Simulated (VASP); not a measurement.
# SrGe2Se3 (P6/mmm) in VASP: relaxation of cell and atoms with PBEsol

Aim: the relaxation of cell and atoms of SrGe2Se3 with PBEsol.

All numbers are computed with VASP 6.6.1; they aren't measurements. Logs are shortened: lines on timing, memory, paths and dates and some standing lists are left out, and cuts for length are marked.

### 1 The cell of the first run

The structure is hexagonal, space group P6/mmm (No. 191). Conventional cell: a = 7.041 Å, b = 7.041 Å, c = 3.885 Å, α = 90.00°, β = 90.00°, γ = 120.00°. Sr (site symmetry 6/mmm) has 2 Sr at 3.89 Å and 12 Se at 4.02 Å and 6 Ge at 4.06 Å within 5.1 Å. Within 3.7 Å of Ge (site symmetry -6m2) lie 6 Se at 2.81 Å. Se (site symmetry mmm) has 4 Ge at 2.81 Å and 4 Se at 3.52 Å within 3.7 Å.

### 2 Relaxation of cell and atoms, PBEsol

The input, INCAR:

```
SYSTEM = SrGe2Se3
PREC = Accurate ; ENCUT = 500
EDIFF = 1E-7 ; ISMEAR = -1
SIGMA = 0.03 ; LREAL = .FALSE.
LASPH = .TRUE. ; NELM = 120
ALGO = Normal ; ISIF = 3
LWAVE = .FALSE. ; LCHARG = .FALSE.
GGA = PS ; IBRION = 2
NSW = 100 ; EDIFFG = -0.01
GGA_COMPAT = .FALSE. ; NELMIN = 4
```

The input, KPOINTS:

```
Automatic mesh
0
G
  6 6 6
  0 0 0
```

The input, POSCAR:

```
SrGe2Se3
1.0
    7.0406170700      0.0000000000      0.0000000000
   -3.5203085300      6.0973532400      0.0000000000
    0.0000000000      0.0000000000      3.8853204100
Sr Ge Se
1 2 3
Direct
    0.0000000000      0.0000000000      0.0000000000
    0.3333333300      0.6666666700      0.0000000000
    0.6666666700      0.3333333300      0.0000000000
    0.5000000000      0.0000000000      0.5000000000
    0.0000000000      0.5000000000      0.5000000000
    0.5000000000      0.5000000000      0.5000000000
```

Potentials or basis: VASP PAW PBE potentials, release 64 (Sr_sv, Ge_d, Se).

Launch:

```bash
cat potpaw_PBE.64/Sr_sv/POTCAR potpaw_PBE.64/Ge_d/POTCAR potpaw_PBE.64/Se/POTCAR > POTCAR
mpirun -np 1 vasp_std > vasp.out
```

OUTCAR:

```text
SYSTEM = SrGe2Se3
   PREC = Accurate
   ENCUT = 500
   EDIFF = 1E-7
   ISMEAR = -1
   LREAL = .FALSE.
   LASPH = .TRUE.
   NELM = 120
   ISIF = 3
   GGA = PS
   IBRION = 2
   NSW = 100
   EDIFFG = -0.01
   NELMIN = 4

 ion  position               nearest neighbor table
   1  0.000  0.000  0.000-
   2  0.333  0.667  0.000-   4 2.81   4 2.81   5 2.81   5 2.81   6 2.81   6 2.81
   3  0.667  0.333  0.000-   4 2.81   4 2.81   5 2.81   5 2.81   6 2.81   6 2.81
   4  0.500  0.000  0.500-   2 2.81   3 2.81   2 2.81   3 2.81
   5  0.000  0.500  0.500-   2 2.81   3 2.81   2 2.81   3 2.81
   6  0.500  0.500  0.500-   2 2.81   3 2.81   2 2.81   3 2.81

  LATTYP: Found a hexagonal cell.
 ALAT       =     7.0406170700
 C/A-ratio  =     0.5518437335

  Lattice vectors:

 A1 = (   7.0406170700,   0.0000000000,   0.0000000000)
 A2 = (  -3.5203085300,   6.0973532400,   0.0000000000)
 A3 = (   0.0000000000,   0.0000000000,   3.8853204100)

Analysis of symmetry for initial positions (statically):
=====================================================================
 Subroutine PRICEL returns:
 Original cell was already a primitive cell.

 Routine SETGRP: Setting up the symmetry group for a
 hexagonal supercell.

 Subroutine GETGRP returns: Found 24 space group operations
 (whereof 24 operations were pure point group operations)
 out of a pool of 24 trial point group operations.

The static configuration has the point symmetry D_6h.

Analysis of symmetry for dynamics (positions and initial velocities):
=====================================================================
 Subroutine PRICEL returns:
 Original cell was already a primitive cell.

 Routine SETGRP: Setting up the symmetry group for a
 hexagonal supercell.

 Subroutine GETGRP returns: Found 24 space group operations
 (whereof 24 operations were pure point group operations)
 out of a pool of 24 trial point group operations.

The dynamic configuration has the point symmetry D_6h.

 Subroutine INISYM returns: Found 24 space group operations
 (whereof 24 operations are pure point group operations),
 and found     1 'primitive' translations

----------------------------------------------------------------------------------------

                                     Primitive cell

  volume of cell :     166.7934

  direct lattice vectors                    reciprocal lattice vectors
     7.040617070  0.000000000  0.000000000     0.142033005  0.082002794  0.000000000
    -3.520308530  6.097353240  0.000000000     0.000000000  0.164005587  0.000000000
     0.000000000  0.000000000  3.885320410     0.000000000  0.000000000  0.257379030

  length of vectors
     7.040617070  7.040617067  3.885320410     0.164005587  0.164005587  0.257379030

  position of ions in fractional coordinates (direct lattice)
     0.000000000  0.000000000  0.000000000
     0.333333330  0.666666670  0.000000000
     0.666666670  0.333333330  0.000000000
     0.500000000  0.000000000  0.500000000
     0.000000000  0.500000000  0.500000000
     0.500000000  0.500000000  0.500000000

  ion indices of the primitive-cell ions
   primitive index   ion index
                 1           1
                 2           2
                 3           3
                 4           4
                 5           5
                 6           6

----------------------------------------------------------------------------------------

 KPOINTS: Automatic mesh

Automatic generation of k-mesh.
 Grid dimensions read from file:
 generate k-points for:    6    6    6

 Generating k-lattice:

  Cartesian coordinates                     Fractional coordinates (reciprocal lattice)
     0.023672168  0.013667132  0.000000000     0.166666667  0.000000000  0.000000000
     0.000000000  0.027334265  0.000000000     0.000000000  0.166666667  0.000000000
     0.000000000  0.000000000  0.042896505     0.000000000  0.000000000  0.166666667

  Length of vectors
     0.027334265  0.027334265  0.042896505

  Shift w.r.t. Gamma in fractional coordinates (k-lattice)
     0.000000000  0.000000000  0.000000000

 Subroutine IBZKPT returns following result:
 ===========================================

 Found     28 irreducible k-points:

 Following reciprocal coordinates:
            Coordinates               Weight
  0.000000  0.000000  0.000000      1.000000
  0.166667  0.000000  0.000000      6.000000
  0.333333  0.000000  0.000000      6.000000
  0.500000  0.000000  0.000000      3.000000
  0.166667  0.166667  0.000000      6.000000
  0.333333  0.166667  0.000000     12.000000
[... 16 lines left out ...]
  0.166667  0.000000  0.500000      6.000000
  0.333333  0.000000  0.500000      6.000000
 [... further k-points ...]
   k-points           NKPTS =     28   k-points in BZ     NKDIM =     28   number of bands    NBANDS=     33
   number of dos      NEDOS =    301   number of ions     NIONS =      6
   total plane-waves  NPLWV =  81648
   dimension x,y,z NGX =    54 NGY =   54 NGZ =   28
   dimension x,y,z NGXF=   108 NGYF=  108 NGZF=   56
   ions per type =               1   2   3
   NGX,Y,Z   is equivalent  to a cutoff of  12.75, 12.75, 11.98 a.u.
   NGXF,Y,Z  is equivalent  to a cutoff of  25.50, 25.50, 23.96 a.u.
 SYSTEM =  SrGe2Se3
   PREC   = accura    normal or accurate (medium, high low for compatibility)
   ISTART =      0    job   : 0-new  1-cont  2-samecut
   ICHARG =      2    charge: 1-file 2-atom 10-const
   ISPIN  =      1    spin polarized calculation?
   LNONCOLLINEAR =      F non collinear calculations
   LSORBIT =      F    spin-orbit coupling
   LASPH  =      T    aspherical Exc in radial PAW
   ENCUT  =  500.0 eV  36.75 Ry    6.06 a.u.  12.84 12.84  7.08*2*pi/ulx,y,z
   NELM   =    120;   NELMIN=  4; NELMDL= -5     # of ELM steps
   EDIFF  = 0.1E-06   stopping-criterion for ELM
   LREAL  =      F    real-space projection
   EDIFFG = -.1E-01   stopping-criterion for IOM
   NSW    =    100    number of steps for IOM
   IBRION =      2    ionic relax: 0-MD 1-quasi-New 2-CG
   NFREE  =      1    steps in history (QN), initial steepest desc. (CG)
   ISIF   =      3    stress and relaxation
   ISYM   =      2    0-nonsym 1-usesym 2-fastsym
   POTIM  = 0.5000    time-step for ionic-motion
   TEBEG  =    0.0;   TEEND  =   0.0 temperature during run
   PSTRESS=    0.0 pullay stress
   NELECT =      56.0000    total number of electrons
   NUPDOWN=      -1.0000    fix difference up-down
   EMIN   =  10.00;   EMAX   =-10.00  energy-range for DOS
   EFERMI =   0.00;   METHOD = LEGACY
   ISMEAR =    -1;   SIGMA  =   0.03  broadening in eV -4-tet -1-fermi 0-gaus
   EFERMI_NEDOS =   21; number of points for ismear=-14 and -15
   IALGO  =     38    algorithm
   IMIX   =      4    mixing-type and parameters
     AMIX     =   0.40;   BMIX     =  1.00
     AMIX_MAG =   1.60;   BMIX_MAG =  1.00
  volume/ion in A,a.u.               =      27.80       187.60
  Fermi-wavevector in a.u.,A,eV,Ry     =   1.137831  2.150189 17.614919  1.294660
  Thomas-Fermi vector in A             =   2.274536
   LORBIT       =      0    0 simple, 1 ext, 2 COOP (PROOUT), +10 PAW based schemes
   GGA     = PS    functional components
   LHFCALC =     F    Hartree Fock is set to
   AEXX    =    0.0000 exact exchange contribution
   IVDW    =     0    specifies the selected vdW correction
   LEPSILON=     F    determine dielectric tensor
   LRPA    =     F    only Hartree local field effects (RPA)
 conjugate gradient relaxation of ions
 non-spin polarized calculation
  energy-cutoff  :      500.00
  volume of cell :      166.79
 maximum number of plane-waves:      4262
 NGX is ok and might be reduce to    54
   NGX = 25   NGY = 25   NGZ = 15

--------------------------------------- Ionic step        1  -------------------------------------------

 number of electron      56.0000004 magnetization

 Free energy of the ion-electron system (eV)
  ---------------------------------------------------
  ext. energy  EPLUGINS =         0.00000000
  ---------------------------------------------------
  free energy    TOTEN  =       -25.11723732 eV

  energy without entropy =      -25.10870850  energy(sigma->0) =      -25.11297291

------------------------ aborting loop because EDIFF is reached ----------------------------------------

  FORCE on cell =-STRESS in cart. coord.  units (eV):
  Direction    XX          YY          ZZ          XY          YZ          ZX
  --------------------------------------------------------------------------------------
  -------------------------------------------------------------------------------------
  Total       -3.2925244     -3.2925244     -5.9130398     -0.0000000     -0.0000000      0.0000000
  in kB      -31.6271944    -31.6271944    -56.7992321     -0.0000000     -0.0000000      0.0000000
  external PRESSURE =     -40.0178737 kB  Pullay stress =       0.0000000 kB
[... 105 lines left out ...]
  energy  without entropy=      -25.3475447945  energy(sigma->0) =      -25.35304336

--------------------------------------- Ionic step        4  -------------------------------------------

 number of electron      56.0000013 magnetization

 Free energy of the ion-electron system (eV)
  ---------------------------------------------------
  ext. energy  EPLUGINS =         0.00000000
  ---------------------------------------------------
  free energy    TOTEN  =       -25.35858903 eV

  energy without entropy =      -25.34772125  energy(sigma->0) =      -25.35315514

 E-fermi :   4.4729     XC(G=0):  -9.7275

 val. band max:        4.4200669493   @ k =   0.1667   0.0000   0.0000
 cond. band min:       4.5018272469   @ k =   0.1667   0.0000   0.1667
 fundamental gap:      0.0817602976
 Fermi energy:         4.4728544083

 k-point     1 :       0.0000    0.0000    0.0000
  band No.  band energies     occupation
      1     -32.6469      2.00000
      2     -20.1865      2.00000
      3     -20.1842      2.00000
      4     -20.1827      2.00000
      5     -20.1827      2.00000
      6     -20.1812      2.00000
[... 853 lines left out ...]
     32       7.1512      0.00000
     33       7.4079      0.00000

 [... further k-points ...]
[... 5 lines left out ...]
  --------------------------------------------------------------------------------------
  -------------------------------------------------------------------------------------
  Total       -0.0300539     -0.0300539      0.0090340     -0.0000000      0.0000000     -0.0000000
  in kB       -0.3206823     -0.3206823      0.0963945     -0.0000000      0.0000000     -0.0000000
  external PRESSURE =      -0.1816567 kB  Pullay stress =       0.0000000 kB
[... 21 lines left out ...]
  FREE ENERGIE OF THE ION-ELECTRON SYSTEM (eV)
  ---------------------------------------------------
  free  energy   TOTEN  =       -25.3585890329 eV

  energy  without entropy=      -25.3477212466  energy(sigma->0) =      -25.35315514

 reached required accuracy - stopping structural energy minimisation
```

Run time: 13 min. Hardware: 1 thread of Intel Xeon 8259CL, shared host; peak memory 0.39 GiB.

What came out:

| Property | Result |
| --- | --- |
| Free energy | -25.3586 eV |
| Relaxed volume | 25.03 Å³/atom |
| Relaxed cell | a = 6.847 Å, b = 6.847 Å, c = 3.698 Å, α = 90.00°, β = 90.00°, γ = 120.00° |
| Space group after relaxing (to 0.1 Å) | P6/mmm (No. 191) |
| Energy gained by relaxing | 40.2 meV/atom |
| Ionic steps | 4 |
| Pressure after relaxing | 0.0 GPa |
| Band gap on the k mesh | zero (bands 28 and 29 overlap by 0.59 eV) |

The path:
```tsv
step	energy change (eV)	largest force (eV/Å)	pressure (GPa)	volume (Å³)
1	0.0000	0.0000	-4.00	166.79
2	-0.2411	0.0000	-0.12	150.56
3	-0.2413	0.0000	-0.03	150.21
4	-0.2414	0.0000	-0.02	150.15
```

Final structure:
```xyz
6
Lattice="6.8472 0.0000 0.0000 -3.4236 5.9299 0.0000 0.0000 0.0000 3.6981" Properties=species:S:1:pos:R:3 pbc="T T T"
Sr    0.0000    0.0000    0.0000
Ge    0.0000    3.9533    0.0000
Ge    3.4236    1.9766    0.0000
Se    3.4236    0.0000    1.8490
Se   -1.7118    2.9649    1.8490
Se    1.7118    2.9649    1.8490
```

Caveat: the PAW data sets were made with another functional, which shifts forces and pressure a little.

The gap in the log of VASP goes by the Fermi energy; the results here count the filled bands.